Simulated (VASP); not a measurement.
Al4VN5: single point with PBE

Crystal: Al4VN5.

```xyz
20
Lattice="2.0063 2.0354 4.0531 -2.0815 -2.0570 4.1015 6.1260 -4.1109 1.9931" Properties=species:S:1:pos:R:3 pbc="T T T"
N     4.0106   -2.0338    8.0801
N     6.0945   -2.1021    6.1096
N     4.1227   -4.1224    6.0095
N    -0.0353   -0.0226    6.1211
N    -0.0313   -2.0487    4.0919
N     2.0073   -2.0395    2.0225
N     1.9906   -2.0449    6.1316
N     3.9747   -2.0492    4.1269
N    -0.0189   -0.0160    2.0127
N     2.0034   -0.0121    4.0522
Al    4.0647   -4.1499    4.0497
Al    2.0123    2.0109    4.0353
Al   -0.0544   -2.0590    6.1233
Al    1.9936   -2.0516    4.0699
Al    1.9666   -2.0369    8.1627
Al    4.0341   -2.0223    6.0863
Al   -0.0218   -0.0088    4.0739
Al    1.9897   -0.0133    6.0985
V     4.2036   -2.1008    2.1028
V     3.8947   -4.0688    8.0347
```

```json
{
 "Program": "VASP 6.6.1",
 "Task": "single point",
 "Functional": "PBE",
 "Potentials or basis": "VASP PAW PBE potentials, release 64 (N, Al, V_sv)",
 "Cutoff": "520 eV",
 "k mesh": "5 × 4 × 3",
 "Occupations": "gaussian, width 0.1 eV",
 "Spin": "no spin polarisation",
 "Dipole correction": "no",
 "Further INCAR settings": "LREAL = Auto; ALGO = Normal; EDIFF = 1e-07; NBANDS = 66; ISYM = 0"
}
```

```json
{
 "Pressure": "-0.1 GPa",
 "Largest force": "0.058 eV/Å",
 "Band gap on the k mesh": "zero (bands 50 and 51 overlap by 0.41 eV)"
}
```

Forces on the atoms (eV/Å):
```
N   -0.011  0.038 -0.020
N    0.005 -0.036  0.022
N    0.022 -0.004  0.005
N    0.012  0.003  0.005
N    0.001 -0.001 -0.006
N   -0.008  0.016  0.002
N   -0.001  0.012 -0.006
N   -0.015  0.012  0.004
N    0.009 -0.013  0.004
N    0.002 -0.006  0.005
Al  -0.019 -0.010 -0.012
Al  -0.015  0.016 -0.015
Al  -0.007  0.001 -0.007
Al   0.001 -0.019 -0.006
Al   0.013 -0.004  0.007
Al   0.021  0.012  0.020
Al  -0.005  0.011  0.005
Al  -0.008  0.005  0.004
V   -0.027 -0.006 -0.051
V    0.030 -0.027  0.039
```

Levels at points of the mesh, in eV from the Fermi level:
```tsv
k point	band 46	band 47	band 48	band 49	band 50	band 51	band 52	band 53	band 54	band 55
(0.00, 0.00, 0.00)	-1.75	-1.69	-1.54	-0.28	-0.25	0.47	0.72	0.73	1.68	2.00
(0.00, 0.50, 0.00)	-2.61	-2.25	-2.13	-0.42	0.29	0.33	0.50	0.93	1.50	2.13
```

It took 12 min on 1 thread of AMD EPYC 7R13 Processor (Zen 3), with other jobs on the host, peak memory 0.39 GiB.

Caveat: the run has no spin polarisation. With open d or f shells a metallic result of PBE can be an artefact of self-interaction; +U or a hybrid may open a gap.
